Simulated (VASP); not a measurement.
A run of VASP 6.6.1 is set up as follows.

The input INCAR:

```
PREC     = Accurate       # precision mode
ENCUT    = 500            # plane-wave cutoff, eV
EDIFF    = 1E-6           # SCF threshold, eV
ISMEAR   = -1             # smearing method
SIGMA    = 0.05           # smearing width, eV
LREAL    = False          # projectors in reciprocal space
LASPH    = True           # aspherical terms in the spheres
NELM     = 120            # most SCF steps
ALGO     = Normal         # electronic algorithm
ISIF     = 2              # what is computed and relaxed
LWAVE    = False          # write WAVECAR
LCHARG   = False          # write CHGCAR
GGA      = PS             # functional
NBANDS   = 19             # bands
GGA_COMPAT= False
```

Contents of KPOINTS:

```
regular mesh
0
Gamma
  14 14 7
```

File POSCAR:

```
Cd
1.0
    3.0034924056      0.0000000000      0.0000000000
   -1.5017462028      2.6011007233      0.0000000000
    0.0000000000      0.0000000000      5.6640789650
Cd
2
Direct
    0.3333333333      0.6666666667      0.2500000000
    0.6666666667      0.3333333333      0.7500000000
```

Potentials or basis: VASP PAW PBE potentials, release 64 (Cd).

Command:

```console
$ cat potpaw_PBE.64/Cd/POTCAR > POTCAR
$ mpirun -np 1 vasp_std > vasp.out
```

(1) Estimate the band gap on the k mesh.

(2) What does it give for the pressure?

## Answers

(1) zero (bands 12 and 13 overlap by 4.23 eV).

(2) -2.3 GPa.

Caveat: the PAW data sets were made with another functional, which shifts forces and pressure a little.

Time and hardware: the PBEsol single point behind this (2 atoms in its input) needed 37 s (wall time) on one MPI rank of Intel Xeon (Emerald Rapids). The host was shared, so the time is rough.
